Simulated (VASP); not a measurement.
# TaBi2O5 (P4/mmm) in VASP: single point with PBE

Aim: the single point of TaBi2O5 with PBE.

Program: VASP 6.6.1. These are calculated values, not measurements. Logs are shortened: lines on timing, memory, paths and dates and some standing lists are left out, and cuts for length are marked.

**1. The cell of the first run**

It takes space group P4/mmm (No. 123, tetragonal). Conventional cell: a = 4.076 Å, b = 4.076 Å, c = 6.581 Å, α = 90.00°, β = 90.00°, γ = 90.00°. Within 3.1 Å of Ta (site symmetry 4/mmm) lie 8 O at 2.36 Å and 4 Bi at 2.88 Å. Bi (site symmetry 4/mmm) has 12 O at 2.88 to 2.93 Å and 2 Ta at 3.29 Å within 3.8 Å. Bi (site symmetry 4/mmm) has 8 O at 2.36 Å and 4 Ta at 2.88 Å within 3.1 Å. Within 3.1 Å of O (site symmetry 2mm) lie 2 Ta at 2.36 Å and 4 Bi at 2.36 to 2.93 Å and 7 O at 2.36 to 2.93 Å. O (site symmetry 4/mmm) has 6 Bi at 2.88 to 3.29 Å and 8 O at 2.93 Å within 3.8 Å.

The cell was generated, and may not be a known phase.

**2. Single point, PBE**

INCAR reads:

```
PREC     = Accurate       # precision mode
ENCUT    = 600            # plane-wave cutoff, eV
EDIFF    = 1E-6           # SCF threshold, eV
ISMEAR   = 0              # smearing method
SIGMA    = 0.15           # smearing width, eV
LREAL    = F              # projectors in reciprocal space
LASPH    = T              # aspherical terms in the spheres
NELM     = 120            # most SCF steps
ALGO     = Normal         # electronic algorithm
ISIF     = 2              # what is computed and relaxed
LWAVE    = F              # write WAVECAR
LCHARG   = F              # write CHGCAR
GGA      = PE             # functional
NBANDS   = 46             # bands
GGA_COMPAT= F
```

KPOINTS reads:

```
Automatic mesh
0
Gamma
  3 3 2
```

POSCAR reads:

```
TaBi2O5
1.0
    4.0756480827      0.0000000000      0.0000000000
    0.0000000000      4.0756480827      0.0000000000
    0.0000000000      0.0000000000      6.5811102889
Ta Bi O
1 2 5
Direct
    0.0000000000      0.0000000000      0.5000000000
    0.0000000000      0.0000000000      0.0000000000
    0.5000000000      0.5000000000      0.5000000000
    0.0000000000      0.5000000000      0.3203274762
    0.5000000000      0.0000000000      0.6796725238
    0.5000000000      0.0000000000      0.3203274762
    0.0000000000      0.5000000000      0.6796725238
    0.5000000000      0.5000000000      0.0000000000
```

Potentials or basis: VASP PAW PBE potentials, release 64 (Ta_pv, Bi_d, O).

On the command line:

```console
cat potpaw_PBE.64/Ta_pv/POTCAR potpaw_PBE.64/Bi_d/POTCAR potpaw_PBE.64/O/POTCAR > POTCAR
mpirun -np 1 vasp_std > vasp.out
```

OUTCAR:

```text
PREC = Accurate
   ENCUT = 600
   EDIFF = 1E-6
   ISMEAR = 0
   LREAL = F
   LASPH = T
   NELM = 120
   ISIF = 2
   GGA = PE

 ion  position               nearest neighbor table
   1  0.000  0.000  0.500-   4 2.36   5 2.36   6 2.36   7 2.36   4 2.36   7 2.36   5 2.36   6 2.36
                             3 2.88   3 2.88   3 2.88   3 2.88   2 3.29   2 3.29
   2  0.000  0.000  0.000-   8 2.88   8 2.88   8 2.88   8 2.88   4 2.93   4 2.93   7 2.93   5 2.93
                             5 2.93   6 2.93   6 2.93   7 2.93   1 3.29   1 3.29
   3  0.500  0.500  0.500-   4 2.36   5 2.36   6 2.36   7 2.36   5 2.36   6 2.36   4 2.36   7 2.36
                             1 2.88   1 2.88   1 2.88   1 2.88
   4  0.000  0.500  0.320-   1 2.36   3 2.36   1 2.36   3 2.36   2 2.93   2 2.93
   5  0.500  0.000  0.680-   1 2.36   3 2.36   3 2.36   1 2.36   2 2.93   2 2.93
   6  0.500  0.000  0.320-   1 2.36   3 2.36   3 2.36   1 2.36   2 2.93   2 2.93
   7  0.000  0.500  0.680-   1 2.36   3 2.36   1 2.36   3 2.36   2 2.93   2 2.93
   8  0.500  0.500  0.000-   2 2.88   2 2.88   2 2.88   2 2.88

  LATTYP: Found a simple tetragonal cell.
 ALAT       =     4.0756480827
 C/A-ratio  =     1.6147395838

  Lattice vectors:

 A1 = (   4.0756480827,   0.0000000000,   0.0000000000)
 A2 = (   0.0000000000,   4.0756480827,   0.0000000000)
 A3 = (   0.0000000000,   0.0000000000,   6.5811102889)

Analysis of symmetry for initial positions (statically):
=====================================================================
 Subroutine PRICEL returns:
 Original cell was already a primitive cell.

 Routine SETGRP: Setting up the symmetry group for a
 simple tetragonal supercell.

 Subroutine GETGRP returns: Found 16 space group operations
 (whereof 16 operations were pure point group operations)
 out of a pool of 16 trial point group operations.

The static configuration has the point symmetry D_4h.

Analysis of symmetry for dynamics (positions and initial velocities):
=====================================================================
 Subroutine PRICEL returns:
 Original cell was already a primitive cell.

 Routine SETGRP: Setting up the symmetry group for a
 simple tetragonal supercell.

 Subroutine GETGRP returns: Found 16 space group operations
 (whereof 16 operations were pure point group operations)
 out of a pool of 16 trial point group operations.

The dynamic configuration has the point symmetry D_4h.

 Subroutine INISYM returns: Found 16 space group operations
 (whereof 16 operations are pure point group operations),
 and found     1 'primitive' translations

[... 94 lines left out ...]
   ISYM   =      2    0-nonsym 1-usesym 2-fastsym
   POTIM  = 0.5000    time-step for ionic-motion
   TEBEG  =    0.0;   TEEND  =   0.0 temperature during run
   PSTRESS=    0.0 pullay stress
   NELECT =      71.0000    total number of electrons
   NUPDOWN=      -1.0000    fix difference up-down
   EMIN   =  10.00;   EMAX   =-10.00  energy-range for DOS
   EFERMI =   0.00;   METHOD = LEGACY
   ISMEAR =     0;   SIGMA  =   0.15  broadening in eV -4-tet -1-fermi 0-gaus
   EFERMI_NEDOS =   21; number of points for ismear=-14 and -15
   IALGO  =     38    algorithm
   IMIX   =      4    mixing-type and parameters
     AMIX     =   0.40;   BMIX     =  1.00
     AMIX_MAG =   1.60;   BMIX_MAG =  1.00
  volume/ion in A,a.u.               =      13.66        92.21
  Fermi-wavevector in a.u.,A,eV,Ry     =   1.417741  2.679141 27.347552  2.009988
  Thomas-Fermi vector in A             =   2.538939
   LORBIT       =      0    0 simple, 1 ext, 2 COOP (PROOUT), +10 PAW based schemes
   GGA     = PE    functional components
   LHFCALC =     F    Hartree Fock is set to
   AEXX    =    0.0000 exact exchange contribution
   IVDW    =     0    specifies the selected vdW correction
   LEPSILON=     F    determine dielectric tensor
   LRPA    =     F    only Hartree local field effects (RPA)
 non-spin polarized calculation
 Gauss-broadening in eV      SIGMA  =   0.15
  energy-cutoff  :      600.00
  volume of cell :      109.32
 maximum number of plane-waves:      3658
 NGX is ok and might be reduce to    36

 number of electron      70.9999997 magnetization

 Free energy of the ion-electron system (eV)
  ---------------------------------------------------
  ext. energy  EPLUGINS =         0.00000000
  ---------------------------------------------------
  free energy    TOTEN  =       -48.95279273 eV

  energy without entropy =      -48.91465918  energy(sigma->0) =      -48.93372596

 E-fermi :   6.4472     XC(G=0): -11.4050

 val. band max:        6.3968753358   @ k =   0.0000   0.0000   0.5000
 cond. band min:       6.6730042329   @ k =   0.3333   0.0000   0.0000
 fundamental gap:      0.2761288970
 Fermi energy:         6.4471504850

 k-point     1 :       0.0000    0.0000    0.0000
  band No.  band energies     occupation
      1     -29.7710      2.00000
      2     -29.7710      2.00000
      3     -29.7025      2.00000
      4     -16.9741      2.00000
      5     -16.9343      2.00000
      6     -16.9272      2.00000
[... 283 lines left out ...]
     45      12.3257      0.00000
     46      12.6288      0.00000

------------------------ aborting loop because EDIFF is reached ----------------------------------------

  FORCE on cell =-STRESS in cart. coord.  units (eV):
  Direction    XX          YY          ZZ          XY          YZ          ZX
  --------------------------------------------------------------------------------------
  -------------------------------------------------------------------------------------
  Total        0.2007539      0.2007539     -0.0772937      0.0000000      0.0000000      0.0000000
  in kB        2.9422661      2.9422661     -1.1328230      0.0000000      0.0000000      0.0000000
  external PRESSURE =       1.5839030 kB  Pullay stress =       0.0000000 kB

 VOLUME and BASIS-vectors are now :
 -----------------------------------------------------------------------------
  energy-cutoff  :      600.00
  volume of cell :      109.32
      direct lattice vectors                 reciprocal lattice vectors
     4.075648083  0.000000000  0.000000000     0.245359751  0.000000000  0.000000000
     0.000000000  4.075648083  0.000000000     0.000000000  0.245359751  0.000000000
     0.000000000  0.000000000  6.581110289     0.000000000  0.000000000  0.151950044

 POSITION                                       TOTAL-FORCE (eV/Angst)
 -----------------------------------------------------------------------------------
      0.00000      0.00000      3.29056         0.000000     -0.000000     -0.000000
      0.00000      0.00000      0.00000         0.000000     -0.000000     -0.000000
      2.03782      2.03782      3.29056         0.000000     -0.000000     -0.000000
      0.00000      2.03782      2.10811         0.000000     -0.000000     -0.036854
      2.03782      0.00000      4.47300         0.000000      0.000000      0.036854
      2.03782      0.00000      2.10811         0.000000     -0.000000     -0.036854
      0.00000      2.03782      4.47300        -0.000000     -0.000000      0.036854
      2.03782      2.03782      0.00000         0.000000     -0.000000     -0.000000
 -----------------------------------------------------------------------------------
    total drift:                                0.000000      0.000000      0.000000

  FREE ENERGIE OF THE ION-ELECTRON SYSTEM (eV)
  ---------------------------------------------------
  free  energy   TOTEN  =       -48.9527927329 eV

  energy  without entropy=      -48.9146591797  energy(sigma->0) =      -48.93372596
```

OSZICAR:

```text
N       E                     dE             d eps       ncg     rms          rms(c)
DAV:   1     0.952834096329E+03    0.95283E+03   -0.39083E+04   552   0.202E+03
DAV:   2     0.865739553469E+02   -0.86626E+03   -0.83291E+03   568   0.576E+02
DAV:   3    -0.538224119479E+02   -0.14040E+03   -0.13394E+03   648   0.214E+02
[... 12 lines left out ...]
DAV:  16    -0.489531641065E+02   -0.27258E-03   -0.29493E-03   676   0.213E-01    0.180E-01
DAV:  17    -0.489527950894E+02    0.36902E-03   -0.14130E-03   678   0.958E-02    0.236E-02
DAV:  18    -0.489527943790E+02    0.71041E-06   -0.76697E-05   582   0.363E-02    0.101E-02
DAV:  19    -0.489527931554E+02    0.12236E-05   -0.86770E-06   582   0.145E-02    0.617E-03
DAV:  20    -0.489527927329E+02    0.42253E-06   -0.25804E-06   344   0.829E-03
   1 F= -.48952793E+02 E0= -.48933726E+02  d E =-.381336E-01
```

stdout:

```text
POSCAR found type information on POSCAR TaBiO
 POSCAR found :  3 types and       8 ions
 scaLAPACK will be used
 LDA part: xc-table for (Slater+PW92), standard interpolation
 POSCAR, INCAR and KPOINTS ok, starting setup
 FFT: planning ... GRIDC
 FFT: planning ... GRID_SOFT
 FFT: planning ... GRID
 WAVECAR not read
 entering main loop
```

Run time: 96 s. Hardware: 1 thread of Intel Xeon 8481C, shared host; peak memory 0.25 GiB.

Results:

* Free energy: -48.9528 eV
* Pressure: 0.2 GPa
* Largest force: 0.037 eV/Å
* Band gap on the k mesh: zero (an odd number of electrons rules out a gap without spin polarisation)

Forces in eV/Å, atoms in the order of the input:
```
Ta   0.000  0.000  0.000
Bi   0.000  0.000  0.000
Bi   0.000  0.000  0.000
O    0.000  0.000 -0.037
O    0.000  0.000  0.037
O    0.000  0.000 -0.037
O    0.000  0.000  0.037
O    0.000  0.000  0.000
```

Caveat: the k points lie up to 0.51 Å⁻¹ apart, too coarse for converged energies and pressures of a metal; spin-orbit coupling is left out, which moves the levels of the heavy elements; an odd number of electrons without spin polarisation forces a metal; a magnetic or distorted state may lie lower.

The gap in the log of VASP goes by the Fermi energy; the results here count the filled bands.